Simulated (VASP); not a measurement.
# Pr3MgH2 (P6/mmm) in VASP: a series of runs

The runs below take Pr3MgH2 through relaxation of cell and atoms, single point, with PBE.

Everything below comes from runs of VASP 6.6.1. Logs are shortened: lines on timing, memory, paths and dates and some standing lists are left out, and cuts for length are marked.

### 1 The cell of the first run

It takes space group P6/mmm (No. 191, hexagonal). Conventional cell: a = 6.694 Å, b = 6.694 Å, c = 3.307 Å, α = 90.00°, β = 90.00°, γ = 120.00°. Pr (site symmetry mmm) has 4 H at 2.54 Å and 6 Pr at 3.31 to 3.35 Å within 3.4 Å. Within 4.3 Å of Mg (site symmetry 6/mmm) lie 2 Mg at 3.31 Å and 12 Pr at 3.73 Å and 6 H at 3.86 Å. Within 3.4 Å of H (site symmetry -6m2) lie 6 Pr at 2.54 Å and 2 H at 3.31 Å.

The cell was generated, and may not be a known phase.

### 2 Relaxation of cell and atoms, PBE

Contents of INCAR:

```
SYSTEM = Pr3MgH2
  ALGO = Normal
  EDIFF = 1E-7
  EDIFFG = -0.04
  ENCUT = 600
  GGA = PE
  GGA_COMPAT = .False.
  IBRION = 2
  ISIF = 3
  ISMEAR = 0
  LASPH = .True.
  LCHARG = .False.
  LMAXMIX = 6
  LREAL = .False.
  LWAVE = .False.
  NELM = 200
  NELMIN = 4
  NSW = 90
  PREC = Accurate
  SIGMA = 0.1
```

Contents of KPOINTS:

```
k-points
0
Gamma
  3 3 6
  0 0 0
```

Contents of POSCAR:

```
Pr3MgH2
1.0
    6.6936748732      0.0000000000      0.0000000000
   -3.3468374366      5.7968924849      0.0000000000
    0.0000000000      0.0000000000      3.3069952315
Pr Mg H
3 1 2
Direct
    0.5000000000      0.5000000000      0.0000000000
    0.5000000000      0.0000000000      0.0000000000
    0.0000000000      0.5000000000      0.0000000000
    0.0000000000      0.0000000000      0.5000000000
    0.3333333333      0.6666666667      0.5000000000
    0.6666666667      0.3333333333      0.5000000000
```

Potentials or basis: VASP PAW PBE potentials, release 64 (Pr_3, Mg, H), 4f in core.

The run is started by

```sh
$ cat potpaw_PBE.64/Pr_3/POTCAR potpaw_PBE.64/Mg/POTCAR potpaw_PBE.64/H/POTCAR > POTCAR
$ mpirun -np 1 vasp_std > vasp.out
```

OUTCAR:

```text
SYSTEM = Pr3MgH2
   EDIFF = 1E-7
   EDIFFG = -0.04
   ENCUT = 600
   GGA = PE
   IBRION = 2
   ISIF = 3
   ISMEAR = 0
   LASPH = .True.
   LREAL = .False.
   NELM = 200
   NELMIN = 4
   NSW = 90
   PREC = Accurate

 ion  position               nearest neighbor table
   1  0.500  0.500  0.000-   3 3.35   3 3.35   2 3.35   2 3.35   4 3.73   4 3.73   4 3.73   4 3.73

   2  0.500  0.000  0.000-   1 3.35   3 3.35   1 3.35   3 3.35   4 3.73   4 3.73   4 3.73   4 3.73

   3  0.000  0.500  0.000-   1 3.35   1 3.35   2 3.35   2 3.35   4 3.73   4 3.73   4 3.73   4 3.73

   4  0.000  0.000  0.500-   2 3.73   2 3.73   2 3.73   2 3.73   1 3.73   3 3.73   3 3.73   3 3.73
                             3 3.73   1 3.73   1 3.73   1 3.73
   5  0.333  0.667  0.500-
   6  0.667  0.333  0.500-

  LATTYP: Found a hexagonal cell.
 ALAT       =     6.6936748732
 C/A-ratio  =     0.4940477830

  Lattice vectors:

 A1 = (   6.6936748732,   0.0000000000,   0.0000000000)
 A2 = (  -3.3468374366,   5.7968924849,   0.0000000000)
 A3 = (   0.0000000000,   0.0000000000,   3.3069952315)

Analysis of symmetry for initial positions (statically):
=====================================================================
 Subroutine PRICEL returns:
 Original cell was already a primitive cell.

 Routine SETGRP: Setting up the symmetry group for a
 hexagonal supercell.

 Subroutine GETGRP returns: Found 24 space group operations
 (whereof 24 operations were pure point group operations)
 out of a pool of 24 trial point group operations.

The static configuration has the point symmetry D_6h.

Analysis of symmetry for dynamics (positions and initial velocities):
=====================================================================
 Subroutine PRICEL returns:
 Original cell was already a primitive cell.

 Routine SETGRP: Setting up the symmetry group for a
 hexagonal supercell.

 Subroutine GETGRP returns: Found 24 space group operations
 (whereof 24 operations were pure point group operations)
 out of a pool of 24 trial point group operations.

The dynamic configuration has the point symmetry D_6h.

 Subroutine INISYM returns: Found 24 space group operations
 (whereof 24 operations are pure point group operations),
 and found     1 'primitive' translations

----------------------------------------------------------------------------------------

                                     Primitive cell

  volume of cell :     128.3197

  direct lattice vectors                    reciprocal lattice vectors
     6.693674873  0.000000000  0.000000000     0.149394767  0.086253109  0.000000000
    -3.346837437  5.796892485  0.000000000     0.000000000  0.172506218  0.000000000
     0.000000000  0.000000000  3.306995232     0.000000000  0.000000000  0.302389308

  length of vectors
     6.693674873  6.693674873  3.306995232     0.172506218  0.172506218  0.302389308

  position of ions in fractional coordinates (direct lattice)
     0.500000000  0.500000000  0.000000000
     0.500000000  0.000000000  0.000000000
     0.000000000  0.500000000  0.000000000
     0.000000000  0.000000000  0.500000000
     0.333333333  0.666666667  0.500000000
     0.666666667  0.333333333  0.500000000

  ion indices of the primitive-cell ions
   primitive index   ion index
                 1           1
                 2           2
                 3           3
                 4           4
                 5           5
[... 65 lines left out ...]
   NFREE  =      1    steps in history (QN), initial steepest desc. (CG)
   ISIF   =      3    stress and relaxation
   ISYM   =      2    0-nonsym 1-usesym 2-fastsym
   POTIM  = 0.5000    time-step for ionic-motion
   TEBEG  =    0.0;   TEEND  =   0.0 temperature during run
   PSTRESS=    0.0 pullay stress
   NELECT =      37.0000    total number of electrons
   NUPDOWN=      -1.0000    fix difference up-down
   EMIN   =  10.00;   EMAX   =-10.00  energy-range for DOS
   EFERMI =   0.00;   METHOD = LEGACY
   ISMEAR =     0;   SIGMA  =   0.10  broadening in eV -4-tet -1-fermi 0-gaus
   EFERMI_NEDOS =   21; number of points for ismear=-14 and -15
   IALGO  =     38    algorithm
   IMIX   =      4    mixing-type and parameters
     AMIX     =   0.40;   BMIX     =  1.00
     AMIX_MAG =   1.60;   BMIX_MAG =  1.00
  volume/ion in A,a.u.               =      21.39       144.32
  Fermi-wavevector in a.u.,A,eV,Ry     =   1.081544  2.043822 15.915249  1.169738
  Thomas-Fermi vector in A             =   2.217563
   LORBIT       =      0    0 simple, 1 ext, 2 COOP (PROOUT), +10 PAW based schemes
   GGA     = PE    functional components
   LHFCALC =     F    Hartree Fock is set to
   AEXX    =    0.0000 exact exchange contribution
   IVDW    =     0    specifies the selected vdW correction
   LEPSILON=     F    determine dielectric tensor
   LRPA    =     F    only Hartree local field effects (RPA)
 conjugate gradient relaxation of ions
 non-spin polarized calculation
 Gauss-broadening in eV      SIGMA  =   0.10
  energy-cutoff  :      600.00
  volume of cell :      128.32
 maximum number of plane-waves:      4310
 NGX is ok and might be reduce to    54
   NGX = 27   NGY = 27   NGZ = 13

--------------------------------------- Ionic step        1  -------------------------------------------

 number of electron      36.9999999 magnetization

 Free energy of the ion-electron system (eV)
  ---------------------------------------------------
  ext. energy  EPLUGINS =         0.00000000
  ---------------------------------------------------
  free energy    TOTEN  =       -23.31057630 eV

  energy without entropy =      -23.29038193  energy(sigma->0) =      -23.30047911

------------------------ aborting loop because EDIFF is reached ----------------------------------------

  FORCE on cell =-STRESS in cart. coord.  units (eV):
  Direction    XX          YY          ZZ          XY          YZ          ZX
  --------------------------------------------------------------------------------------
  -------------------------------------------------------------------------------------
  Total        1.2889107      1.2889107      1.1240032      0.0000000      0.0000000      0.0000000
  in kB       16.0931101     16.0931101     14.0341043      0.0000000      0.0000000      0.0000000
  external PRESSURE =      15.4067748 kB  Pullay stress =       0.0000000 kB

 VOLUME and BASIS-vectors are now :
 -----------------------------------------------------------------------------
  energy-cutoff  :      600.00
  volume of cell :      128.32
      direct lattice vectors                 reciprocal lattice vectors
     6.693674873  0.000000000  0.000000000     0.149394767  0.086253109  0.000000000
    -3.346837437  5.796892485  0.000000000     0.000000000  0.172506218  0.000000000
     0.000000000  0.000000000  3.306995232     0.000000000  0.000000000  0.302389308

 POSITION                                       TOTAL-FORCE (eV/Angst)
 -----------------------------------------------------------------------------------
      1.67342      2.89845      0.00000        -0.000000      0.000000      0.000000
      3.34684      0.00000      0.00000        -0.000000      0.000000      0.000000
     -1.67342      2.89845      0.00000        -0.000000      0.000000      0.000000
      0.00000      0.00000      1.65350        -0.000000      0.000000      0.000000
     -0.00000      3.86459      1.65350         0.000000      0.000000      0.000000
      3.34684      1.93230      1.65350        -0.000000      0.000000      0.000000
 -----------------------------------------------------------------------------------
    total drift:                                0.000000     -0.000000      0.000000

  FREE ENERGIE OF THE ION-ELECTRON SYSTEM (eV)
  ---------------------------------------------------
  free  energy   TOTEN  =       -23.3105762968 eV

  energy  without entropy=      -23.2903819284  energy(sigma->0) =      -23.30047911

--------------------------------------- Ionic step        2  -------------------------------------------

 number of electron      36.9999999 magnetization

 Free energy of the ion-electron system (eV)
  ---------------------------------------------------
  ext. energy  EPLUGINS =         0.00000000
  ---------------------------------------------------
  free energy    TOTEN  =       -23.33028071 eV

  energy without entropy =      -23.30848908  energy(sigma->0) =      -23.31938490

 E-fermi :   3.6365     XC(G=0):  -9.5745

 val. band max:        3.6305912554   @ k =   0.3333   0.3333   0.1667
 cond. band min:       3.6572002244   @ k =   0.0000   0.0000   0.5000
 fundamental gap:      0.0266089690
 Fermi energy:         3.6364911857

 k-point     1 :       0.0000    0.0000    0.0000
  band No.  band energies     occupation
      1     -33.0487      2.00000
      2     -32.8486      2.00000
      3     -32.8486      2.00000
      4     -16.1003      2.00000
      5     -15.3402      2.00000
      6     -15.3402      2.00000
[... 289 lines left out ...]
     21       4.4517      0.00000
     22       4.4517      0.00000

------------------------ aborting loop because EDIFF is reached ----------------------------------------

  FORCE on cell =-STRESS in cart. coord.  units (eV):
  Direction    XX          YY          ZZ          XY          YZ          ZX
  --------------------------------------------------------------------------------------
  -------------------------------------------------------------------------------------
  Total        0.1299464      0.1299464      0.0471018      0.0000000      0.0000000      0.0000000
  in kB        1.5751384      1.5751384      0.5709423      0.0000000      0.0000000      0.0000000
  external PRESSURE =       1.2404064 kB  Pullay stress =       0.0000000 kB

 VOLUME and BASIS-vectors are now :
 -----------------------------------------------------------------------------
  energy-cutoff  :      600.00
  volume of cell :      132.18
      direct lattice vectors                 reciprocal lattice vectors
     6.763044185  0.000000000  0.000000000     0.147862408  0.085368401 -0.000000000
    -3.381522092  5.856968071  0.000000000     0.000000000  0.170736802 -0.000000000
     0.000000000  0.000000000  3.336882144     0.000000000 -0.000000000  0.299680947

 POSITION                                       TOTAL-FORCE (eV/Angst)
 -----------------------------------------------------------------------------------
      1.69076      2.92848      0.00000         0.000000      0.000000     -0.000000
      3.38152      0.00000      0.00000         0.000000      0.000000     -0.000000
      5.07228      2.92848      0.00000         0.000000      0.000000     -0.000000
      6.76304      0.00000      1.66844         0.000000     -0.000000     -0.000000
     -0.00000      3.90465      1.66844         0.000000     -0.000000      0.000000
      3.38152      1.95232      1.66844        -0.000000     -0.000000      0.000000
 -----------------------------------------------------------------------------------
    total drift:                               -0.000000      0.000000      0.000000

  FREE ENERGIE OF THE ION-ELECTRON SYSTEM (eV)
  ---------------------------------------------------
  free  energy   TOTEN  =       -23.3302807122 eV

  energy  without entropy=      -23.3084890825  energy(sigma->0) =      -23.31938490

 reached required accuracy - stopping structural energy minimisation
```

Wall time 43 s (1 thread of Intel Xeon 6975P-C (Granite Rapids), shared host); peak memory 0.29 GiB.

Results:

| Item | Value |
| --- | --- |
| Free energy | -23.3303 eV |
| Relaxed volume | 22.03 Å³/atom |
| Relaxed cell | a = 6.763 Å, b = 6.763 Å, c = 3.337 Å, α = 90.00°, β = 90.00°, γ = 120.00° |
| Space group after relaxing (to 0.1 Å) | P6/mmm (No. 191) |
| Energy gained by relaxing | 3.3 meV/atom |
| Ionic steps | 2 |
| Pressure after relaxing | 0.1 GPa |
| Band gap on the k mesh | zero (an odd number of electrons rules out a gap without spin polarisation) |

The path:
| step | energy change (eV) | largest force (eV/Å) | pressure (GPa) | volume (Å³) |
| --- | --- | --- | --- | --- |
| 1 | 0.0000 | 0.0000 | 1.54 | 128.32 |
| 2 | -0.0197 | 0.0000 | 0.12 | 132.18 |

Final structure:
```cif
data_structure
_symmetry_space_group_name_H-M 'P 1'
_symmetry_Int_Tables_number 1
_cell_length_a 6.7630
_cell_length_b 6.7630
_cell_length_c 3.3369
_cell_angle_alpha 90.000
_cell_angle_beta 90.000
_cell_angle_gamma 120.000
_cell_volume 132.18
loop_
_atom_site_label
_atom_site_type_symbol
_atom_site_fract_x
_atom_site_fract_y
_atom_site_fract_z
_atom_site_occupancy
Pr1 Pr 0.50000 0.50000 0.00000 1
Pr2 Pr 0.50000 0.00000 0.00000 1
Pr3 Pr 0.00000 0.50000 0.00000 1
Mg1 Mg 0.00000 0.00000 0.50000 1
H1 H 0.33333 0.66667 0.50000 1
H2 H 0.66667 0.33333 0.50000 1
```

Caveat: the k points lie up to 0.36 Å⁻¹ apart in the final cell, too coarse for converged energies and pressures of a metal; spin-orbit coupling is left out, which moves the levels of the heavy elements; the 4f electrons are frozen in the core, so they carry no moment and show no levels. Spin polarisation is off, so any magnetic state and its effect on volume and gap are missing.

### 3 Single point, PBE

This run uses another cell than the first one, of 22.14 Å³/atom.

Contents of INCAR:

```
SYSTEM = Pr3MgH2
PREC = Accurate
ENCUT = 600
EDIFF = 1E-6
ISMEAR = 0
SIGMA = 0.1
LREAL = .FALSE.
LASPH = .TRUE.
NELM = 200
ALGO = Normal
ISIF = 2
LWAVE = .FALSE.
LCHARG = .FALSE.
GGA = PE
NBANDS = 28
GGA_COMPAT = .FALSE.
LMAXMIX = 6
```

Contents of KPOINTS:

```
regular mesh
0
G
  6 6 10
  0 0 0
```

POSCAR, as its differences from that of step 2:

```diff
@@ -2,5 +2,5 @@
 1.0
-    6.6936748732      0.0000000000      0.0000000000
-   -3.3468374366      5.7968924849      0.0000000000
-    0.0000000000      0.0000000000      3.3069952315
+    6.7093176538      0.0000000000      0.0000000000
+   -3.3546588269      5.8104395302      0.0000000000
+    0.0000000000      0.0000000000      3.4069453544
 Pr Mg H
```

Potentials or basis: VASP PAW PBE potentials, release 64 (Pr_3, Mg, H), 4f in core.

The run is started by

```sh
$ cat potpaw_PBE.64/Pr_3/POTCAR potpaw_PBE.64/Mg/POTCAR potpaw_PBE.64/H/POTCAR > POTCAR
$ mpirun -np 1 vasp_std > vasp.out
```

OUTCAR:

```text
SYSTEM = Pr3MgH2
   PREC = Accurate
   ENCUT = 600
   EDIFF = 1E-6
   ISMEAR = 0
   LREAL = .FALSE.
   LASPH = .TRUE.
   NELM = 200
   ISIF = 2
   GGA = PE

 ion  position               nearest neighbor table
   1  0.500  0.500  0.000-   2 3.35   2 3.35   3 3.35   3 3.35   4 3.76   4 3.76   4 3.76   4 3.76

   2  0.500  0.000  0.000-   1 3.35   3 3.35   1 3.35   3 3.35   4 3.76   4 3.76   4 3.76   4 3.76

   3  0.000  0.500  0.000-   2 3.35   2 3.35   1 3.35   1 3.35   4 3.76   4 3.76   4 3.76   4 3.76

   4  0.000  0.000  0.500-   1 3.76   3 3.76   1 3.76   3 3.76   3 3.76   3 3.76   1 3.76   1 3.76
                             2 3.76   2 3.76   2 3.76   2 3.76
   5  0.333  0.667  0.500-
[... 954 lines left out ...]
  Total       -0.0014676     -0.0014676     -0.0386856      0.0000000     -0.0000000      0.0000000
  in kB       -0.0177034     -0.0177034     -0.4666670      0.0000000     -0.0000000      0.0000000
  external PRESSURE =      -0.1673579 kB  Pullay stress =       0.0000000 kB

 VOLUME and BASIS-vectors are now :
 -----------------------------------------------------------------------------
  energy-cutoff  :      600.00
  volume of cell :      132.82
      direct lattice vectors                 reciprocal lattice vectors
     6.709317654  0.000000000  0.000000000     0.149046453  0.086052010  0.000000000
    -3.354658827  5.810439530  0.000000000     0.000000000  0.172104020  0.000000000
     0.000000000  0.000000000  3.406945354     0.000000000  0.000000000  0.293518063

 POSITION                                       TOTAL-FORCE (eV/Angst)
 -----------------------------------------------------------------------------------
      1.67733      2.90522      0.00000         0.000000      0.000000     -0.000000
      3.35466      0.00000      0.00000         0.000000      0.000000     -0.000000
     -1.67733      2.90522      0.00000         0.000000      0.000000     -0.000000
      0.00000      0.00000      1.70347         0.000000      0.000000     -0.000000
     -0.00000      3.87363      1.70347         0.000000      0.000000     -0.000000
      3.35466      1.93681      1.70347        -0.000000     -0.000000      0.000000
 -----------------------------------------------------------------------------------
    total drift:                                0.000000     -0.000000      0.000000

  FREE ENERGIE OF THE ION-ELECTRON SYSTEM (eV)
  ---------------------------------------------------
  free  energy   TOTEN  =       -23.3413221107 eV

  energy  without entropy=      -23.3179505531  energy(sigma->0) =      -23.32963633
```

stdout:

```text
POSCAR found type information on POSCAR PrMgH
 POSCAR found :  3 types and       6 ions
 scaLAPACK will be used
 LDA part: xc-table for (Slater+PW92), standard interpolation
 POSCAR, INCAR and KPOINTS ok, starting setup
 FFT: planning ... GRIDC
 FFT: planning ... GRID_SOFT
 FFT: planning ... GRID
 WAVECAR not read
 entering main loop
```

Wall time 74 s (1 thread of Intel Xeon 6975P-C (Granite Rapids), shared host); peak memory 0.38 GiB.

Results:

| Property | Result |
| --- | --- |
| Free energy | -23.3413 eV |
| Pressure | 0.0 GPa |
| Band gap on the k mesh | zero (an odd number of electrons rules out a gap without spin polarisation) |

Levels at points of the mesh, in eV from the Fermi level:
```
           k point  band 14  band 15  band 16  band 17  band 18  band 19  band 20  band 21  band 22  band 23
(0.00, 0.00, 0.00)    -4.05    -3.23    -1.31    -1.31    -1.31    -0.22    -0.22     0.62     0.62     1.58
(0.50, 0.00, 0.00)    -4.43    -3.30    -1.68    -1.16    -0.80    -0.10     0.19     0.51     0.96     2.30
(0.00, 0.00, 0.50)    -3.38    -1.85    -1.76    -1.76    -1.62    -0.01    -0.01    -0.01     2.35     2.70
(0.50, 0.00, 0.50)    -4.46    -2.28    -0.84    -0.64    -0.54     0.12     0.30     1.72     1.80     1.82
```

Caveat: spin-orbit coupling is left out, which moves the levels of the heavy elements; the 4f electrons are frozen in the core, so they carry no moment and show no levels.

The gap in the log of VASP goes by the Fermi energy; the results here count the filled bands.